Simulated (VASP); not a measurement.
A run of VASP 6.6.1 is set up as follows.

The input INCAR:

```
SYSTEM = YNb4N
ALGO = Normal
EDIFF = 1E-6
EDIFFG = -0.01
ENCUT = 600
GGA = PE
IBRION = 2
ISIF = 3
ISMEAR = 0
LASPH = .True.
LCHARG = .False.
LREAL = .False.
LWAVE = .False.
NELM = 60
NSW = 100
PREC = Accurate
SIGMA = 0.1
```

File KPOINTS:

```
k-points
0
Gamma
  10 10 6
  0 0 0
```

Contents of POSCAR:

```
YNb4N
1.0
    3.8909344917      0.0000000000      0.0000000000
    0.0000000000      3.8909344917      0.0000000000
    0.0000000000      0.0000000000      7.8774015860
Y Nb N
1 4 1
Direct
    0.5000000000      0.5000000000      0.5000000000
    0.0000000000      0.5000000000      0.8336987957
    0.5000000000      0.0000000000      0.8336987957
    0.0000000000      0.5000000000      0.1663012043
    0.5000000000      0.0000000000      0.1663012043
    0.0000000000      0.0000000000      0.0000000000
```

Potentials or basis: VASP PAW PBE potentials, release 64 (Y_sv, Nb_sv, N).

Launch:

```bash
$ cat potpaw_PBE.64/Y_sv/POTCAR potpaw_PBE.64/Nb_sv/POTCAR potpaw_PBE.64/N/POTCAR > POTCAR
$ mpirun -np 1 vasp_std > vasp.out
```

Task: What does it give for the space group after relaxing (to 0.1 Å)?

Result: P4/mmm (No. 123).

Task: What does it give for the relaxed volume?

Result: 19.83 Å³/atom.

Task: Predict the band gap on the k mesh.

Result: Zero (bands 34 and 35 overlap by 0.43 eV).

Task: What does it give for the relaxed cell?

Result: a = 3.880 Å, b = 3.880 Å, c = 7.903 Å, α = 90.00°, β = 90.00°, γ = 90.00°.

Step by step:
```
step  energy change (eV)  largest force (eV/Å)  pressure (GPa)  volume (Å³)
   1              0.0000                0.0824           -0.19       119.26
   2             -0.0025                0.0059            0.10       118.86
   3             -0.0025                0.0119            0.10       118.89
   4             -0.0025                0.0140            0.08       118.90
   5             -0.0025                0.0100           -0.13       119.07
   6             -0.0025                0.0048           -0.02       118.97
```

Time and hardware: the PBE cell relaxation behind this (6 atoms in its input) took 27 min of wall time on one MPI rank of Intel Xeon Platinum 8488C (Sapphire Rapids). The host was shared with other jobs, which can slow a run.
